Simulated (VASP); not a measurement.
# P (Pm-3m) in VASP: notebook

The runs below take P through single point, relaxation of cell and atoms, with LDA.

Everything below comes from runs of VASP 6.6.1. Logs are shortened: lines on timing, memory, paths and dates and some standing lists are left out, and cuts for length are marked.

### Step 1. The cell of the first run

Symmetry: Pm-3m, No. 221, cubic system. Conventional cell: a = 2.414 Å, b = 2.414 Å, c = 2.414 Å, α = 90.00°, β = 90.00°, γ = 90.00°. Within 3.2 Å of P (site symmetry m-3m) lie 6 P at 2.41 Å.

This isn't the form of P at room conditions, which is orthorhombic.

### Step 2. Single point, LDA

INCAR reads:

```
PREC = Accurate
ENCUT = 500
EDIFF = 1E-6
ISMEAR = 0
SIGMA = 0.1
LREAL = False
LASPH = True
NELM = 120
ALGO = Normal
ISIF = 2
LWAVE = False
LCHARG = False
GGA = CA
NBANDS = 8
GGA_COMPAT = False
```

KPOINTS reads:

```
Automatic mesh
0
Gamma
  20 20 20
```

POSCAR reads:

```
P
1.0
    2.4138001220      0.0000000000      0.0000000000
    0.0000000000      2.4138001220      0.0000000000
    0.0000000000      0.0000000000      2.4138001220
P
1
Direct
    0.0000000000      0.0000000000      0.0000000000
```

Potentials or basis: VASP PAW LDA potentials, release 64 (P).

The run is started by

```
> cat potpaw_LDA.64/P/POTCAR > POTCAR
> mpirun -np 1 vasp_std > vasp.out
```

OUTCAR:

```text
PREC = Accurate
   ENCUT = 500
   EDIFF = 1E-6
   ISMEAR = 0
   LREAL = False
   LASPH = True
   NELM = 120
   ISIF = 2
   GGA = CA

 ion  position               nearest neighbor table
   1  0.000  0.000  0.000-

  LATTYP: Found a simple cubic cell.
 ALAT       =     2.4138001220

  Lattice vectors:

 A1 = (   2.4138001220,   0.0000000000,   0.0000000000)
 A2 = (   0.0000000000,   2.4138001220,   0.0000000000)
 A3 = (   0.0000000000,   0.0000000000,   2.4138001220)

Analysis of symmetry for initial positions (statically):
=====================================================================
 Subroutine PRICEL returns:
 Original cell was already a primitive cell.

 Routine SETGRP: Setting up the symmetry group for a
 simple cubic supercell.

 Subroutine GETGRP returns: Found 48 space group operations
 (whereof 48 operations were pure point group operations)
 out of a pool of 48 trial point group operations.

The static configuration has the point symmetry O_h .

Analysis of symmetry for dynamics (positions and initial velocities):
=====================================================================
 Subroutine PRICEL returns:
 Original cell was already a primitive cell.

 Routine SETGRP: Setting up the symmetry group for a
 simple cubic supercell.

 Subroutine GETGRP returns: Found 48 space group operations
 (whereof 48 operations were pure point group operations)
 out of a pool of 48 trial point group operations.

The dynamic configuration has the point symmetry O_h .

 Subroutine INISYM returns: Found 48 space group operations
 (whereof 48 operations are pure point group operations),
 and found     1 'primitive' translations

----------------------------------------------------------------------------------------

                                     Primitive cell

  volume of cell :      14.0638

  direct lattice vectors                    reciprocal lattice vectors
     2.413800122  0.000000000  0.000000000     0.414284510  0.000000000  0.000000000
     0.000000000  2.413800122  0.000000000     0.000000000  0.414284510  0.000000000
     0.000000000  0.000000000  2.413800122     0.000000000  0.000000000  0.414284510

  length of vectors
     2.413800122  2.413800122  2.413800122     0.414284510  0.414284510  0.414284510

  position of ions in fractional coordinates (direct lattice)
     0.000000000  0.000000000  0.000000000

  ion indices of the primitive-cell ions
   primitive index   ion index
                 1           1

----------------------------------------------------------------------------------------

 KPOINTS: Automatic mesh

Automatic generation of k-mesh.
 Grid dimensions read from file:
 generate k-points for:   20   20   20

 Generating k-lattice:

  Cartesian coordinates                     Fractional coordinates (reciprocal lattice)
     0.020714225  0.000000000  0.000000000     0.050000000  0.000000000  0.000000000
     0.000000000  0.020714225  0.000000000     0.000000000  0.050000000  0.000000000
     0.000000000  0.000000000  0.020714225     0.000000000  0.000000000  0.050000000

  Length of vectors
     0.020714225  0.020714225  0.020714225

  Shift w.r.t. Gamma in fractional coordinates (k-lattice)
     0.000000000  0.000000000  0.000000000

 Subroutine IBZKPT returns following result:
 ===========================================

 Found    286 irreducible k-points:

 Following reciprocal coordinates:
            Coordinates               Weight
  0.000000  0.000000  0.000000      1.000000
  0.050000  0.000000  0.000000      6.000000
  0.100000  0.000000  0.000000      6.000000
  0.150000  0.000000  0.000000      6.000000
  0.200000  0.000000  0.000000      6.000000
  0.250000  0.000000  0.000000      6.000000
[... 16 lines left out ...]
  0.150000  0.100000  0.000000     24.000000
  0.200000  0.100000  0.000000     24.000000
 [... further k-points ...]
   k-points           NKPTS =    286   k-points in BZ     NKDIM =    286   number of bands    NBANDS=      8
   number of dos      NEDOS =    301   number of ions     NIONS =      1
   total plane-waves  NPLWV =   5832
   dimension x,y,z NGX =    18 NGY =   18 NGZ =   18
   dimension x,y,z NGXF=    36 NGYF=   36 NGZF=   36
   ions per type =               1
   NGX,Y,Z   is equivalent  to a cutoff of  12.40, 12.40, 12.40 a.u.
   NGXF,Y,Z  is equivalent  to a cutoff of  24.79, 24.79, 24.79 a.u.
 SYSTEM =  unknown system
   PREC   = accura    normal or accurate (medium, high low for compatibility)
   ISTART =      0    job   : 0-new  1-cont  2-samecut
   ICHARG =      2    charge: 1-file 2-atom 10-const
   ISPIN  =      1    spin polarized calculation?
   LNONCOLLINEAR =      F non collinear calculations
   LSORBIT =      F    spin-orbit coupling
   LASPH  =      T    aspherical Exc in radial PAW
   ENCUT  =  500.0 eV  36.75 Ry    6.06 a.u.   4.40  4.40  4.40*2*pi/ulx,y,z
   NELM   =    120;   NELMIN=  2; NELMDL= -5     # of ELM steps
   EDIFF  = 0.1E-05   stopping-criterion for ELM
   LREAL  =      F    real-space projection
   EDIFFG = 0.1E-04   stopping-criterion for IOM
   NSW    =      0    number of steps for IOM
   IBRION =     -1    ionic relax: 0-MD 1-quasi-New 2-CG
   NFREE  =      0    steps in history (QN), initial steepest desc. (CG)
   ISIF   =      2    stress and relaxation
   ISYM   =      2    0-nonsym 1-usesym 2-fastsym
   POTIM  = 0.5000    time-step for ionic-motion
   TEBEG  =    0.0;   TEEND  =   0.0 temperature during run
   PSTRESS=    0.0 pullay stress
   NELECT =       5.0000    total number of electrons
   NUPDOWN=      -1.0000    fix difference up-down
   EMIN   =  10.00;   EMAX   =-10.00  energy-range for DOS
   EFERMI =   0.00;   METHOD = LEGACY
   ISMEAR =     0;   SIGMA  =   0.10  broadening in eV -4-tet -1-fermi 0-gaus
   EFERMI_NEDOS =   21; number of points for ismear=-14 and -15
   IALGO  =     38    algorithm
   IMIX   =      4    mixing-type and parameters
     AMIX     =   0.40;   BMIX     =  1.00
     AMIX_MAG =   1.60;   BMIX_MAG =  1.00
  volume/ion in A,a.u.               =      14.06        94.91
  Fermi-wavevector in a.u.,A,eV,Ry     =   1.159748  2.191605 18.300037  1.345015
  Thomas-Fermi vector in A             =   2.296337
   LORBIT       =      0    0 simple, 1 ext, 2 COOP (PROOUT), +10 PAW based schemes
   GGA     = CA    functional components
   LHFCALC =     F    Hartree Fock is set to
   AEXX    =    0.0000 exact exchange contribution
   IVDW    =     0    specifies the selected vdW correction
   LEPSILON=     F    determine dielectric tensor
   LRPA    =     F    only Hartree local field effects (RPA)
 non-spin polarized calculation
 Gauss-broadening in eV      SIGMA  =   0.10
  energy-cutoff  :      500.00
  volume of cell :       14.06
 maximum number of plane-waves:       370
 NGX is ok and might be reduce to    18

 number of electron       4.9999997 magnetization

 Free energy of the ion-electron system (eV)
  ---------------------------------------------------
  ext. energy  EPLUGINS =         0.00000000
  ---------------------------------------------------
  free energy    TOTEN  =        -6.04861172 eV

  energy without entropy =       -6.04644147  energy(sigma->0) =       -6.04752660

 E-fermi :  10.2251     XC(G=0): -11.5404

 val. band max:       10.2138707243   @ k =   0.2000   0.2000   0.0500
 cond. band min:      10.2382614558   @ k =   0.1500   0.1500   0.0000
 fundamental gap:      0.0243907314
 Fermi energy:        10.2251150037

 k-point     1 :       0.0000    0.0000    0.0000
  band No.  band energies     occupation
      1      -6.7203      2.00000
      2      15.2369      0.00000
      3      15.2369      0.00000
      4      15.2369      0.00000
      5      16.8950      0.00000
      6      16.8950      0.00000
      7      24.5603      0.00000
      8      34.9129      0.00000

 k-point     2 :       0.0500    0.0000    0.0000
  band No.  band energies     occupation
      1      -6.6617      2.00000
      2      13.9946      0.00000
      3      15.2831      0.00000
      4      15.2831      0.00000
      5      16.9419      0.00000
      6      18.0669      0.00000
      7      24.7585      0.00000
      8      34.4517      0.00000

 k-point     3 :       0.1000    0.0000    0.0000
  band No.  band energies     occupation
      1      -6.4862      2.00000
      2      12.1834      0.00000
      3      15.4209      0.00000
      4      15.4209      0.00000
      5      17.0812      0.00000
      6      19.6301      0.00000
      7      25.3814      0.00000
      8      33.3202      0.00000

 k-point     4 :       0.1500    0.0000    0.0000
  band No.  band energies     occupation
      1      -6.1951      2.00000
      2      10.3602      0.05615
      3      15.6476      0.00000
      4      15.6476      0.00000
      5      17.3080      0.00000
      6      20.9666      0.00000
      7      26.4593      0.00000
      8      31.9014      0.00000

 k-point     5 :       0.2000    0.0000    0.0000
  band No.  band energies     occupation
      1      -5.7908      2.00000
      2       8.5913      2.00000
      3      15.9577      0.00000
      4      15.9577      0.00000
      5      17.6135      0.00000
      6      22.0393      0.00000
      7      27.8865      0.00000
      8      30.4146      0.00000

 k-point     6 :       0.2500    0.0000    0.0000
  band No.  band energies     occupation
      1      -5.2775      2.00000
      2       6.9041      2.00000
      3      16.3418      0.00000
      4      16.3418      0.00000
      5      17.9829      0.00000
      6      22.9505      0.00000
      7      28.9680      0.00000
      8      28.9680      0.00000

 k-point     7 :       0.3000    0.0000    0.0000
  band No.  band energies     occupation
      1      -4.6633      2.00000
      2       5.3190      2.00000
      3      16.7833      0.00000
      4      16.7833      0.00000
      5      18.3932      0.00000
      6      23.8073      0.00000
      7      27.6252      0.00000
      8      27.6252      0.00000

 k-point     8 :       0.3500    0.0000    0.0000
  band No.  band energies     occupation
      1      -3.9644      2.00000
      2       3.8592      2.00000
      3      17.2527      0.00000
      4      17.2527      0.00000
      5      18.8091      0.00000
      6      24.6696      0.00000
      7      26.4395      0.00000
      8      26.4395      0.00000

 k-point     9 :       0.4000    0.0000    0.0000
  band No.  band energies     occupation
      1      -3.2190      2.00000
      2       2.5678      2.00000
      3      17.6986      0.00000
      4      17.6986      0.00000
      5      19.1804      0.00000
      6      25.4754      0.00000
      7      25.4754      0.00000
      8      25.5535      0.00000

 k-point    10 :       0.4500    0.0000    0.0000
  band No.  band energies     occupation
      1      -2.5364      2.00000
      2       1.5565      2.00000
      3      18.0374      0.00000
      4      18.0374      0.00000
      5      19.4437      0.00000
      6      24.8232      0.00000
      7      24.8232      0.00000
      8      26.4142      0.00000
[... 78 lines left out ...]
 k-point    18 :       0.3500    0.0500    0.0000
  band No.  band energies     occupation
      1      -3.9061      2.00000
      2       3.9117      2.00000
      3      16.1606      0.00000
      4      17.2971      0.00000
      5      19.7127      0.00000
      6      24.5052      0.00000
      7      26.1412      0.00000
      8      26.4841      0.00000

 k-point    19 :       0.4000    0.0500    0.0000
  band No.  band energies     occupation
      1      -3.1607      2.00000
      2       2.6210      2.00000
      3      16.6126      0.00000
      4      17.7424      0.00000
      5      20.1054      0.00000
      6      24.1944      0.00000
      7      25.5209      0.00000
      8      26.3534      0.00000

 k-point    20 :       0.4500    0.0500    0.0000
  band No.  band energies     occupation
      1      -2.4779      2.00000
      2       1.6099      2.00000
      3      16.9542      0.00000
      4      18.0807      0.00000
      5      20.3946      0.00000
      6      23.6616      0.00000
      7      24.8695      0.00000
      8      27.0858      0.00000

 k-point    21 :       0.5000    0.0500    0.0000
  band No.  band energies     occupation
      1      -2.1562      2.00000
      2       1.1786      2.00000
      3      17.0849      0.00000
      4      18.2107      0.00000
      5      20.5043      0.00000
      6      23.4434      0.00000
      7      24.6348      0.00000
      8      27.6158      0.00000

 k-point    22 :       0.1000    0.1000    0.0000
  band No.  band energies     occupation
      1      -6.2522      2.00000
      2      11.9199      0.00000
      3      12.9617      0.00000
      4      15.6045      0.00000
      5      18.6425      0.00000
      6      21.0395      0.00000
      7      25.9288      0.00000
      8      31.6271      0.00000

 k-point    23 :       0.1500    0.1000    0.0000
  band No.  band energies     occupation
      1      -5.9613      2.00000
      2      10.4676      0.00060
      3      12.8501      0.00000
      4      15.8304      0.00000
      5      19.0621      0.00000
      6      22.3407      0.00000
      7      26.6345      0.00000
      8      30.3041      0.00000

 k-point    24 :       0.2000    0.1000    0.0000
  band No.  band energies     occupation
      1      -5.5572      2.00000
      2       8.7600      2.00000
      3      13.1285      0.00000
      4      16.1396      0.00000
      5      19.4466      0.00000
      6      23.4177      0.00000
      7      27.1951      0.00000
      8      29.5267      0.00000

 [... further k-points ...]

------------------------ aborting loop because EDIFF is reached ----------------------------------------

  FORCE on cell =-STRESS in cart. coord.  units (eV):
  Direction    XX          YY          ZZ          XY          YZ          ZX
  --------------------------------------------------------------------------------------
  -------------------------------------------------------------------------------------
  Total       -0.0115987     -0.0115987     -0.0115987      0.0000000     -0.0000000      0.0000000
  in kB       -1.3213458     -1.3213458     -1.3213458      0.0000000     -0.0000000      0.0000000
  external PRESSURE =      -1.3213458 kB  Pullay stress =       0.0000000 kB

 VOLUME and BASIS-vectors are now :
 -----------------------------------------------------------------------------
  energy-cutoff  :      500.00
  volume of cell :       14.06
      direct lattice vectors                 reciprocal lattice vectors
     2.413800122  0.000000000  0.000000000     0.414284510  0.000000000  0.000000000
     0.000000000  2.413800122  0.000000000     0.000000000  0.414284510  0.000000000
     0.000000000  0.000000000  2.413800122     0.000000000  0.000000000  0.414284510

 POSITION                                       TOTAL-FORCE (eV/Angst)
 -----------------------------------------------------------------------------------
      0.00000      0.00000      0.00000         0.000000      0.000000      0.000000
 -----------------------------------------------------------------------------------
    total drift:                                0.000000      0.000000      0.000000

  FREE ENERGIE OF THE ION-ELECTRON SYSTEM (eV)
  ---------------------------------------------------
  free  energy   TOTEN  =        -6.0486117211 eV

  energy  without entropy=       -6.0464414713  energy(sigma->0) =       -6.04752660
```

Run time: 20 s. Hardware: 1 thread of Intel Xeon 8481C, shared host; peak memory 0.12 GiB.

What came out:

| Property | Result |
| --- | --- |
| Free energy | -6.0486 eV |
| Pressure | -0.1 GPa |
| Band gap on the k mesh | zero (an odd number of electrons rules out a gap without spin polarisation) |

Caveat: an odd number of electrons without spin polarisation forces a metal; a magnetic or distorted state may lie lower.

(Continued in part 2 of 2.)

The gap in the log of VASP goes by the Fermi energy; the results here count the filled bands.